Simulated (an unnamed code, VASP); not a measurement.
# Cd: VASP beside the unnamed code

```xyz
8
Lattice="5.5953 0.0000 0.0000 0.0000 5.5953 0.0000 0.0000 0.0000 5.5953" Properties=species:S:1:pos:R:3 pbc="T T T"
Cd    2.7977    2.7977    2.7977
Cd    0.0000    0.0000    0.0000
Cd    1.3988    0.0000    2.7977
Cd    2.7977    1.3988    0.0000
Cd    2.7977    4.1965    0.0000
Cd    4.1965    0.0000    2.7977
Cd    0.0000    2.7977    4.1965
Cd    0.0000    2.7977    1.3988
```

Alike in both runs: task single point; functional PBEsol; k mesh 4 × 4 × 4; occupations gaussian, width 0.1 eV; no spin polarisation.

```csv
,VASP,unnamed code
version,VASP 6.6.1,unnamed code
potentials or method,"VASP PAW PBE potentials, release 64 (Cd)","scalar-relativistic, plane waves, PAW"
plane-wave cutoff (eV),500,420
valence electrons in the cell,96,160
```

The unnamed code gave:

| Property | Result |
| --- | --- |
| gap on the k mesh at the Fermi level (eV) | none |
| pressure (GPa) | -1.3 |

**Question.** What did VASP give for the same quantities?

**Answer.** gap on the k mesh at the Fermi level (eV): none; pressure (GPa): -1.0.

VASP's potentials were made for PBE, not for PBEsol. A gap of «none» marks a metal or a gap that the smearing closes. VASP's potentials hold 96 valence electrons a cell and the unnamed code's 160, so a difference there can come from the potentials and not from the codes.
